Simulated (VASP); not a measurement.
The system is N.

```
CELL_PARAMETERS angstrom
1.88919 0.00000 0.00000
0.00000 1.88919 0.00000
0.00000 0.00000 1.88919
ATOMIC_POSITIONS crystal
N 0.00000 0.00000 0.00000
```

```yaml
Program: VASP 6.6.1
Task: relaxation of cell and atoms
Functional: r2SCAN
Potentials_or_basis: VASP PAW PBE potentials, release 64 (N)
Cutoff: 660 eV
k_mesh: 10 × 10 × 10
Occupations: gaussian, width 0.1 eV
Spin: no spin polarisation
```

At the start: pressure -15.0 GPa; volume 6.74 Å³/atom.

Problem. How do energy, volume and symmetry change on relaxing?

Solution. Over 3 steps the energy falls by 21.2 meV/atom and the volume is 6.32 Å³/atom (-6.3 %); space group Pm-3m (No. 221, to 0.1 Å) before and after.

The path:
| step | energy change (eV) | largest force (eV/Å) | pressure (GPa) | volume (Å³) |
| --- | --- | --- | --- | --- |
| 1 | 0.0000 | 0.0000 | -15.05 | 6.74 |
| 2 | -0.0171 | 0.0000 | 7.83 | 6.14 |
| 3 | -0.0212 | 0.0000 | 0.01 | 6.32 |

Final structure:
```
N
1.0
     1.84850    0.00000    0.00000
     0.00000    1.84850    0.00000
     0.00000    0.00000    1.84850
N
1
Direct
  0.00000 0.00000 0.00000
```

Caveat: the PAW data sets were made with another functional, which shifts forces and pressure a little; an odd number of electrons without spin polarisation forces a metal; a magnetic or distorted state may lie lower.

Cost: the r2SCAN cell relaxation behind this took 13 s (wall time) on one MPI rank of Intel Xeon 8481C. Command: `mpirun -np 1 vasp_std > vasp.out`. The host was shared with other jobs, which can slow a run.
